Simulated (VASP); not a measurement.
Set up this calculation in VASP 6.6.1, as the native input.

| Item | Value |
| --- | --- |
| Task | single point |
| Functional | PBEsol |
| Dispersion | D4 |
| Potentials or basis | VASP PAW PBE potentials, release 64 (S, Ta_pv) |
| Cutoff | 400 eV |
| k mesh | 12 × 12 × 1 |
| Occupations | gaussian, width 0.04 eV |
| Spin | no spin polarisation |
| Dipole correction | yes |
| Further INCAR settings | ALGO = Normal; EDIFF = 1e-06; NBANDS = 18; NELMDL = -8 |

The structure of TaS2 (r.a) lies in POSCAR:

```
TaS2
1.0
    3.2356025453      0.0000000000      0.0000000000
   -1.6178012726      2.8021140008      0.0000000000
    0.0000000000      0.0000000000     24.5200000000
S Ta
2 1
Direct
    0.6666666667      0.3333333333      0.3120796020
    0.6666666667      0.3333333333      0.4406759338
    0.3333333333      0.6666666667      0.3765068420
```

One way to write it, as run:

INCAR

```
PREC     = Accurate       # precision mode
ENCUT    = 400            # plane-wave cutoff, eV
EDIFF    = 1E-6           # SCF threshold, eV
ISMEAR   = 0              # smearing method
SIGMA    = 0.04           # smearing width, eV
LREAL    = F              # projectors in reciprocal space
LASPH    = T              # aspherical terms in the spheres
NELM     = 120            # most SCF steps
ALGO     = Normal         # electronic algorithm
ISIF     = 2              # what is computed and relaxed
LWAVE    = F              # write WAVECAR
LCHARG   = F              # write CHGCAR
LDIPOL   = T            
IDIPOL   = 3            
DIPOL    = 0.5 0.5 0.376
GGA      = PS             # functional
IVDW     = 13             # dispersion correction
NBANDS   = 18             # bands
GGA_COMPAT= F            
NELMDL   = -8
```

KPOINTS

```
Automatic mesh
0
Gamma
  12 12 1
```

Potentials or basis: VASP PAW PBE potentials, release 64 (S, Ta_pv).

Command:

```bash
$ cat potpaw_PBE.64/S/POTCAR potpaw_PBE.64/Ta_pv/POTCAR > POTCAR
$ mpirun -np 1 vasp_std > vasp.out
```

Results of the run:

```json
{
 "Largest force": "0.081 eV/Å",
 "Dispersion energy per atom": "-0.127 eV"
}
```

Caveat: the PAW data sets were made with another functional, which shifts forces and pressure a little.

It took 2.5 min on 1 thread of Intel Xeon 8259CL, with other jobs on the host, peak memory 0.29 GiB.
